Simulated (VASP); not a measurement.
Runs of VASP 6.6.1 on Co. The structure is that of space group P6_3/mmc (No. 194), or close to it. The cells are those of the table. 

| cell | gap on the mesh (eV) | pressure (GPa) | moment (μB) |
| --- | --- | --- | --- |
| a = 2.443, b = 2.443, c = 4.091 Å, angles 90.0, 90.0, 120.0°, 2 atoms | none | 5.4 | (c) |
| a = 2.519, b = 2.519, c = 4.050 Å, angles 90.0, 90.0, 120.0°, 2 atoms | none | -5.4 | 3.25 |
| a = 2.519, b = 2.519, c = 4.009 Å, angles 90.0, 90.0, 120.0°, 2 atoms | none | (a) | 3.23 |
| a = 2.519, b = 2.519, c = 3.968 Å, angles 90.0, 90.0, 120.0°, 2 atoms | none | (b) | 3.22 |

Alike in all rows: task single point; level PBE; potentials or basis VASP PAW PBE potentials, release 64 (Co); spin collinear, ferromagnetic start; k mesh 19 × 19 × 10; cutoff (eV) 520; smearing fermi-dirac 0.05 eV.

Fill in the values left out.

(a) -3.5; (b) -1.3; (c) 3.17.

Caveats: the cell stands under tension (at least some runs); the stress differs along the axes, from -2 to 9 GPa (at least some runs); the stress differs along the axes, from -4 to 3 GPa (at least some runs).

A gap of «none» marks levels without a gap at the run's occupations.

Timing: 4 timed runs behind this (PBE single point; inputs of 2 atoms) needed 2.7 to 3.3 min of wall time each, on one MPI rank of virtual AMD Turin. Launch command: `mpirun -np 1 vasp_std > vasp.out`. The hosts were shared with other jobs.
